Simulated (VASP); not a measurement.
Set up this calculation in VASP 6.6.1, as the native input.

```
Task                   : single point
Functional             : BLYP
Potentials or basis    : VASP PAW PBE potentials, release 64 (Be)
Cutoff                 : 600 eV
k mesh                 : 17 × 17 × 17
Occupations            : fermi-dirac, width 0.1 eV
Spin                   : no spin polarisation
Dipole correction      : no
Further INCAR settings : ALGO = Normal; EDIFF = 1e-06; NBANDS = 7
```

The structure of Be lies in POSCAR:

```
Be
1.0
   -1.2511821282      1.2511821282      1.2511821282
    1.2511821282     -1.2511821282      1.2511821282
    1.2511821282      1.2511821282     -1.2511821282
Be
1
Direct
    0.0000000000      0.0000000000      0.0000000000
```

This isn't the form of Be at room conditions, which is hcp.

These files were run (other wordings do the same):

INCAR

```
PREC     = Accurate       # precision mode
ENCUT    = 600            # plane-wave cutoff, eV
EDIFF    = 1E-6           # SCF threshold, eV
ISMEAR   = -1             # smearing method
SIGMA    = 0.1            # smearing width, eV
LREAL    = False          # projectors in reciprocal space
LASPH    = True           # aspherical terms in the spheres
NELM     = 120            # most SCF steps
ALGO     = Normal         # electronic algorithm
ISIF     = 2              # what is computed and relaxed
LWAVE    = False          # write WAVECAR
LCHARG   = False          # write CHGCAR
GGA      = B5             # functional
ALDAX    = 1.0          
AGGAX    = 1.0          
AGGAC    = 1.0          
ALDAC    = 0.0          
NBANDS   = 7              # bands
GGA_COMPAT= False
```

KPOINTS

```
Automatic mesh
0
Gamma
  17 17 17
```

Potentials or basis: VASP PAW PBE potentials, release 64 (Be).

The run is started by

```bash
$ cat potpaw_PBE.64/Be/POTCAR > POTCAR
$ mpirun -np 1 vasp_std > vasp.out
```

It gave:

```json
{
 "Pressure": "0.1 GPa",
 "Band gap on the k mesh": "zero (bands 1 and 2 overlap by 4.44 eV)"
}
```

Caveat: the PAW data sets were made with another functional, which shifts forces and pressure a little.

Wall time 10 s on 1 thread of Intel Xeon 8481C, on a shared host, peak memory 0.12 GiB.
